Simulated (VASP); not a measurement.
MgO: single point with PBE+D3(BJ)

MgO, a slab with vacuum:

```
CELL_PARAMETERS angstrom
3.25700 0.00000 0.00000
-1.62850 2.82064 0.00000
0.00000 0.00000 28.00000
ATOMIC_POSITIONS crystal
Mg 0.33333 0.66667 0.51530
O 0.66667 0.33333 0.48470
```

- Program: VASP 6.6.1
- Task: single point
- Functional: PBE
- Dispersion: D3(BJ)
- Potentials or basis: VASP PAW PBE potentials, release 64 (Mg, O)
- Cutoff: 520 eV
- k mesh: 9 × 9 × 1
- Occupations: gaussian, width 0.02 eV
- Spin: no spin polarisation
- Dipole correction: yes
- Further INCAR settings: ALGO = Normal; EDIFF = 1e-06; NBANDS = 11; NELMDL = -8

```
Largest force              : 3.963 eV/Å
Band gap on the k mesh     : 0.54 eV
Dispersion energy per atom : -0.081 eV
```

Forces in eV/Å, atoms in the order of the input:
```
Mg   0.000  0.000 -3.963
O    0.000  0.000  3.963
```

Levels at points of the mesh, in eV from the valence-band top:
| k point | band 1 | band 2 | band 3 | band 4 | band 5 | band 6 | band 7 | band 8 | band 9 |
| --- | --- | --- | --- | --- | --- | --- | --- | --- | --- |
| (0.00, 0.00, 0.00) | -15.51 | -2.47 | 0.00 | 0.00 | 0.54 | 2.77 | 3.37 | 4.37 | 5.64 |

Run time: 2 min on 1 thread of Intel Xeon 8259CL, with other jobs on the host, peak memory 0.34 GiB.

Caveat: semilocal functionals underestimate gaps, and a narrow one can read as zero.
